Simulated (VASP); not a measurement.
Wanted: the native input for a VASP 6.6.1 run.

* Task: relaxation of cell and atoms
* Functional: PBE
* Potentials or basis: VASP PAW PBE potentials, release 64 (Ga_d, Si, S)
* Cutoff: 500 eV
* k mesh: 5 × 5 × 2
* Occupations: gaussian, width 0.2 eV
* Spin: no spin polarisation
* Dipole correction: no
* Further INCAR settings: ALGO = Normal; EDIFF = 1e-07; IBRION = 2; EDIFFG = -0.08; NSW = 36; ISIF = 3

The structure of GaSi2S2 lies in POSCAR:

```
GaSi2S2
1.0
    3.8144156100      0.0000000000      0.0000000000
   -1.9072078000      3.3033808200      0.0000000000
    0.0000000000      0.0000000000      8.4171161700
Ga Si S
1 2 2
Direct
    0.0000000000      0.0000000000      0.5000000000
    0.0000000000      0.0000000000      0.8176964300
    0.0000000000      0.0000000000      0.1823035700
    0.3333333300      0.6666666700      0.5000000000
    0.6666666700      0.3333333300      0.5000000000
```

The cell was generated, and may not be a known phase.

These files were run (other wordings do the same):

INCAR

```
PREC = Accurate ; ENCUT = 500
EDIFF = 1E-7 ; ISMEAR = 0
SIGMA = 0.2 ; LREAL = F
LASPH = T ; NELM = 120
ALGO = Normal ; ISIF = 3
LWAVE = F ; LCHARG = F
GGA = PE ; IBRION = 2
NSW = 36 ; EDIFFG = -0.08
GGA_COMPAT = F ; NELMIN = 4
```

KPOINTS

```
regular mesh
0
Gamma
  5 5 2
```

Potentials or basis: VASP PAW PBE potentials, release 64 (Ga_d, Si, S).

The run is started by

```bash
$ cat potpaw_PBE.64/Ga_d/POTCAR potpaw_PBE.64/Si/POTCAR potpaw_PBE.64/S/POTCAR > POTCAR
$ mpirun -np 1 vasp_std > vasp.out
```

Results of the run:

The relaxed volume is 25.96 Å³/atom and the relaxed cell is a = 4.570 Å, b = 4.570 Å, c = 7.178 Å, α = 90.00°, β = 90.00°, γ = 120.00°. The space group after relaxing (to 0.1 Å) is P6/mmm (No. 191) and the pressure after relaxing is -0.1 GPa. The largest force after relaxing is 0.035 eV/Å and the band gap on the k mesh is zero (an odd number of electrons rules out a gap without spin polarisation).

Caveat: the k points lie up to 0.44 Å⁻¹ apart in the final cell, too coarse for converged energies and pressures of a metal; the volume moved by over 15 % at a fixed basis, so the end points are rough; an odd number of electrons without spin polarisation forces a metal; a magnetic or distorted state may lie lower; the relaxation stopped at a loose force limit of 0.08 eV/Å, so its end isn't a converged minimum.

Wall time 5.1 min on 1 thread of AMD EPYC (Zen 3), on a shared host, peak memory 0.2 GiB.
